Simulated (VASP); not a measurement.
# W5N in VASP: relaxation of the atoms with PBEsol

Aim: the relaxation of the atoms of W5N with PBEsol.

Everything below comes from runs of VASP 6.6.1. Logs are shortened: lines on timing, memory, paths and dates and some standing lists are left out, and cuts for length are marked.

## 1. The cell of the first run

The cell holds a slab with vacuum, 6 atoms: a = 3.154 Å, b = 3.154 Å, c = 25.309 Å, α = 90.00°, β = 90.00°, γ = 90.00°.

## 2. Relaxation of the atoms, PBEsol

File INCAR:

```
SYSTEM = W5N
PREC = Accurate
ENCUT = 520
EDIFF = 1E-7
ISMEAR = 0
SIGMA = 0.1
LREAL = .FALSE.
LASPH = .TRUE.
NELM = 80
ALGO = Normal
ISIF = 2
LWAVE = .FALSE.
LCHARG = .FALSE.
LDIPOL = .TRUE.
IDIPOL = 3
DIPOL = 0.5 0.5 0.494
GGA = PS
IBRION = 2
NSW = 90
EDIFFG = -0.03
```

File KPOINTS:

```
Automatic mesh
0
G
  9 9 1
  0 0 0
```

File POSCAR:

```
W5N
1.0
    3.1543602768      0.0000000000      0.0000000000
    0.0000000000      3.1543602768      0.0000000000
    0.0000000000      0.0000000000     25.3087205537
W N
5 1
Selective dynamics
Direct
    0.5000000000      0.5000000000      0.3358526158  F F F
    0.0000000000      0.0000000000      0.3981702717  F F F
    0.5000000000      0.5000000000      0.4591284181  T T T
    0.0000000000      0.0000000000      0.5233039978  T T T
    0.5000000000      0.5000000000      0.5784891153  T T T
    0.5000000000      0.5000000000      0.6709473649  T T T
```

Potentials or basis: VASP PAW PBE potentials, release 64 (W_sv, N).

Command:

```bash
$ cat potpaw_PBE.64/W_sv/POTCAR potpaw_PBE.64/N/POTCAR > POTCAR
$ mpirun -np 1 vasp_std > vasp.out
```

OUTCAR:

```text
SYSTEM = W5N
   PREC = Accurate
   ENCUT = 520
   EDIFF = 1E-7
   ISMEAR = 0
   LREAL = .FALSE.
   LASPH = .TRUE.
   NELM = 80
   ISIF = 2
   GGA = PS
   IBRION = 2
   NSW = 90
   EDIFFG = -0.03

 ion  position               nearest neighbor table
   1  0.500  0.500  0.336-   2 2.73   2 2.73   2 2.73   2 2.73   3 3.12
   2  0.000  0.000  0.398-   3 2.71   3 2.71   3 2.71   3 2.71   1 2.73   1 2.73   1 2.73   1 2.73
                             4 3.17
   3  0.500  0.500  0.459-   2 2.71   2 2.71   2 2.71   2 2.71   4 2.76   4 2.76   4 2.76   4 2.76
                             5 3.02   1 3.12
   4  0.000  0.000  0.523-   5 2.63   5 2.63   5 2.63   5 2.63   3 2.76   3 2.76   3 2.76   3 2.76
                             2 3.17
   5  0.500  0.500  0.578-   6 2.34   4 2.63   4 2.63   4 2.63   4 2.63   3 3.02
   6  0.500  0.500  0.671-   5 2.34

  LATTYP: Found a simple tetragonal cell.
 ALAT       =     3.1543602768
 C/A-ratio  =     8.0234083405

  Lattice vectors:

 A1 = (   3.1543602768,   0.0000000000,   0.0000000000)
 A2 = (   0.0000000000,   3.1543602768,   0.0000000000)
 A3 = (   0.0000000000,   0.0000000000,  25.3087205537)

Analysis of symmetry for initial positions (statically):
=====================================================================
 Subroutine PRICEL returns:
 Original cell was already a primitive cell.

 Routine SETGRP: Setting up the symmetry group for a
 simple tetragonal supercell.

 Subroutine GETGRP returns: Found  8 space group operations
 (whereof  8 operations were pure point group operations)
 out of a pool of 16 trial point group operations.

The static configuration has the point symmetry C_4v.

Analysis of symmetry for dynamics (positions and initial velocities):
=====================================================================
 Subroutine PRICEL returns:
 Original cell was already a primitive cell.

 Routine SETGRP: Setting up the symmetry group for a
 simple tetragonal supercell.

 Subroutine GETGRP returns: Found  8 space group operations
 (whereof  8 operations were pure point group operations)
 out of a pool of 16 trial point group operations.

The dynamic configuration has the point symmetry C_4v.

Analysis of constrained symmetry for selective dynamics:
=====================================================================
 Subroutine PRICEL returns:
 Original cell was already a primitive cell.
[... 147 lines left out ...]

 number of electron      75.0000004 magnetization

 Free energy of the ion-electron system (eV)
  ---------------------------------------------------
  ext. energy  EPLUGINS =         0.00000000
  ---------------------------------------------------
  free energy    TOTEN  =       -68.58839953 eV

  energy without entropy =      -68.56188148  energy(sigma->0) =      -68.57514050

------------------------ aborting loop because EDIFF is reached ----------------------------------------

  FORCE on cell =-STRESS in cart. coord.  units (eV):
  Direction    XX          YY          ZZ          XY          YZ          ZX
  --------------------------------------------------------------------------------------
  -------------------------------------------------------------------------------------
  Total       -6.0243751     -6.0243751    -10.8990830      0.0000000      0.0000000      0.0000000
  in kB      -38.3292043    -38.3292043    -69.3438199      0.0000000      0.0000000      0.0000000
  external PRESSURE =     -48.6674095 kB  Pullay stress =       0.0000000 kB
[... 21 lines left out ...]
  FREE ENERGIE OF THE ION-ELECTRON SYSTEM (eV)
  ---------------------------------------------------
  free  energy   TOTEN  =       -68.5883995264 eV

  energy  without entropy=      -68.5618814804  energy(sigma->0) =      -68.57514050

 dipolmoment           0.000000      0.000000     -0.207573 electrons x Angstroem

--------------------------------------- Ionic step        2  -------------------------------------------

 number of electron      75.0000003 magnetization

------------------------ aborting loop because EDIFF is reached ----------------------------------------
[... 69 lines left out ...]
  FREE ENERGIE OF THE ION-ELECTRON SYSTEM (eV)
  ---------------------------------------------------
  free  energy   TOTEN  =       -71.3881253268 eV

  energy  without entropy=      -71.3617035077  energy(sigma->0) =      -71.37491442

[... ionic steps 4 to 20 ...]

--------------------------------------- Ionic step       21  -------------------------------------------

 number of electron      75.0000003 magnetization

------------------------ aborting loop because EDIFF is reached ----------------------------------------
[... 75 lines left out ...]
--------------------------------------- Ionic step       23  -------------------------------------------

 number of electron      75.0000003 magnetization

 dipolmoment           0.000000      0.000000      0.240824 electrons x Angstroem

 Free energy of the ion-electron system (eV)
  ---------------------------------------------------
  ext. energy  EPLUGINS =         0.00000000
  ---------------------------------------------------
  free energy    TOTEN  =       -71.49221602 eV

  energy without entropy =      -71.45983539  energy(sigma->0) =      -71.47602570

 E-fermi :  -0.6685     XC(G=0):  -5.6313

 val. band max:       -0.6788424554   @ k =   0.1111   0.0000   0.0000
 cond. band min:      -0.6474053704   @ k =   0.1111   0.0000   0.0000
 fundamental gap:      0.0314370850
 Fermi energy:        -0.6685113768

 k-point     1 :       0.0000    0.0000    0.0000
  band No.  band energies     occupation
      1     -74.5527      2.00000
      2     -74.4570      2.00000
      3     -74.3373      2.00000
      4     -74.1196      2.00000
      5     -73.7789      2.00000
      6     -39.0004      2.00000
[... 709 lines left out ...]
     44       2.8394      0.00000
     45       2.9175      0.00000

------------------------ aborting loop because EDIFF is reached ----------------------------------------

 vacuum level on the upper side and lower side of the slab       (xc-potential included)         2.133        -2.152

  FORCE on cell =-STRESS in cart. coord.  units (eV):
  Direction    XX          YY          ZZ          XY          YZ          ZX
  --------------------------------------------------------------------------------------
  -------------------------------------------------------------------------------------
  Total       -7.5774835     -7.5774835     -2.8476552      0.0000000      0.0000000      0.0000000
  in kB      -48.2106296    -48.2106296    -18.1177892      0.0000000      0.0000000      0.0000000
  external PRESSURE =     -38.1796828 kB  Pullay stress =       0.0000000 kB
[... 21 lines left out ...]
  FREE ENERGIE OF THE ION-ELECTRON SYSTEM (eV)
  ---------------------------------------------------
  free  energy   TOTEN  =       -71.4922160209 eV

  energy  without entropy=      -71.4598353865  energy(sigma->0) =      -71.47602570

 reached required accuracy - stopping structural energy minimisation

 vacuum level on the upper side and lower side of the slab         7.950         3.587
```

CONTCAR:

```text
W5N
   1.00000000000000
     3.1543602767999999    0.0000000000000000    0.0000000000000000
     0.0000000000000000    3.1543602767999999    0.0000000000000000
     0.0000000000000000    0.0000000000000000   25.3087205536999988
  W               N
     5     1
Selective dynamics
Direct
     0.5000000000000000    0.5000000000000000    0.3358526158000004   F   F   F
     0.0000000000000000    0.0000000000000000    0.3981702717000033   F   F   F
     0.5000000000000000    0.5000000000000000    0.4606662130788123   T   T   T
     0.0000000000000000    0.0000000000000000    0.5226647902329354   T   T   T
     0.5000000000000000    0.5000000000000000    0.5901904041750410   T   T   T
     0.5000000000000000    0.5000000000000000    0.6577174360453922   T   T   T

  0.00000000E+00  0.00000000E+00  0.00000000E+00
  0.00000000E+00  0.00000000E+00  0.00000000E+00
  0.00000000E+00  0.00000000E+00  0.00000000E+00
  0.00000000E+00  0.00000000E+00  0.00000000E+00
  0.00000000E+00  0.00000000E+00  0.00000000E+00
  0.00000000E+00  0.00000000E+00  0.00000000E+00
```

Wall time 1.7 h (1 thread of Intel Xeon 8259CL, shared host); peak memory 0.42 GiB.

Results:

* Free energy: -71.4922 eV
* Energy gained by relaxing: 484.0 meV/atom
* Ionic steps: 23
* Band gap on the k mesh: zero (an odd number of electrons rules out a gap without spin polarisation)

The path:
| step | energy change (eV) | largest force on free atoms (eV/Å) | pressure (GPa) |
| --- | --- | --- | --- |
| 1 | 0.0000 | 6.5503 | -4.87 |
| 2 | -2.7573 | 2.6247 | -5.13 |
| 3 | -2.7997 | 2.0954 | -3.69 |
| 4 | -2.8311 | 0.9973 | -4.49 |
| 5 | -2.8336 | 0.9718 | -4.32 |
| 6 | -2.8773 | 1.3870 | -3.80 |
| 7 | -2.8774 | 1.3415 | -3.82 |
| 8 | -2.9010 | 0.2021 | -4.10 |
| 9 | -2.9013 | 0.1244 | -4.14 |
| 10 | -2.9018 | 0.0933 | -4.13 |
| 11 | -2.9023 | 0.0684 | -4.10 |
| 12 | -2.9023 | 0.0706 | -4.10 |
| 13 | -2.9025 | 0.0595 | -4.10 |
| 14 | -2.9025 | 0.1112 | -4.11 |
| 15 | -2.9026 | 0.1071 | -4.10 |
| 16 | -2.9028 | 0.0954 | -4.08 |
| 17 | -2.9032 | 0.0717 | -4.02 |
| 18 | -2.9036 | 0.0564 | -3.92 |
| 19 | -2.9036 | 0.0733 | -3.87 |
| 20 | -2.9038 | 0.0379 | -3.85 |
| 21 | -2.9038 | 0.0385 | -3.84 |
| 22 | -2.9038 | 0.0424 | -3.80 |
| 23 | -2.9038 | 0.0114 | -3.82 |

Final structure:
```
CELL_PARAMETERS angstrom
3.15436 0.00000 0.00000
0.00000 3.15436 0.00000
0.00000 0.00000 25.30872
ATOMIC_POSITIONS crystal
W 0.50000 0.50000 0.33585
W 0.00000 0.00000 0.39817
W 0.50000 0.50000 0.46067
W 0.00000 0.00000 0.52266
W 0.50000 0.50000 0.59019
N 0.50000 0.50000 0.65772
```

Caveat: the PAW data sets were made with another functional, which shifts forces and pressure a little; spin-orbit coupling is left out, which moves the levels of the heavy elements.
